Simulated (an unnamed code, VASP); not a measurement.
AlP: VASP beside the unnamed code

INCAR

```
SYSTEM = AlP
  PREC = Accurate
  ENCUT = 500
  EDIFF = 1E-6
  ISMEAR = 0
  SIGMA = 0.05
  LREAL = .False.
  LASPH = .True.
  NELM = 120
  ALGO = Normal
  ISIF = 2
  LWAVE = .False.
  LCHARG = .True.
  LELF = .True.
  LVHAR = .True.
  NBANDS = 11
  GGA_COMPAT = .False.
```

KPOINTS

```
Automatic mesh
0
Gamma
  10 10 10
  0 0 0
```

The input POSCAR:

```
AlP
1.0
    0.0000000000      2.6328668012      2.6328668012
    2.6328668012      0.0000000000      2.6328668012
    2.6328668012      2.6328668012      0.0000000000
Al P
1 1
Direct
    0.0000000000      0.0000000000      0.0000000000
    0.7500000000      0.7500000000      0.7500000000
```

Input for the unnamed code:

```yaml
crystal:
  lattice:
    - [0.0, 2.6328668012, 2.6328668012]
    - [2.6328668012, 0.0, 2.6328668012]
    - [2.6328668012, 2.6328668012, 0.0]
  atoms:
    - { symbol: Al, position: [0.0, 0.0, 0.0] }
    - { symbol: P, position: [0.75, 0.75, 0.75] }
basis:
  ecutwfc: 420
kpoints:
  mp_grid: { grid: [10, 10, 10] }
hamiltonian:
  xc: lda
  pseudopotentials: { kind: paw, paw: { folder: soft_1 } }
scf:
  occupations: { method: gaussian, width: 0.05 }
output:
  forces: true
  stress: true
  eigenvalues: true
  write_density: true
  write_potential: true
  elf: true
  volumetric_format: npy
```

Alike in both runs: task single point; functional LDA; k mesh 10 × 10 × 10; occupations gaussian, width 0.05 eV; no spin polarisation.

|  | VASP | unnamed code |
| --- | --- | --- |
| version | VASP 6.6.1 | unnamed code |
| potentials or method | VASP PAW LDA potentials, release 64 (Al, P), cutoff 500 eV | scalar-relativistic, plane waves, PAW |
| valence electrons in the cell | 8 | 8 |

|  | VASP | unnamed code | unnamed code less VASP |
| --- | --- | --- | --- |
| gap on the k mesh at the Fermi level (eV) | 1.21 | 1.22 | +0.006 |
| least direct gap on the mesh (eV) | 3.56 | 3.56 | 0.000 |
| pressure (GPa) | 10.4 | 10.3 | -0.10 |

LDA's correlation is that of Perdew and Zunger in VASP and of Perdew and Wang (1992) in the unnamed code.

Run times:

- unnamed code: 2.2 s of wall time on 1 thread of an Arm Neoverse V2, started by `dft run input.yaml --threads 1 --pin off --max-ram 2048MiB --backend cpu --events-out ev --progress --plain --runs-dir out`.

Each time is that of a single run on a host shared with other jobs, which can slow it. A run may also have computed things that aren't shown. The unnamed code was a development build.
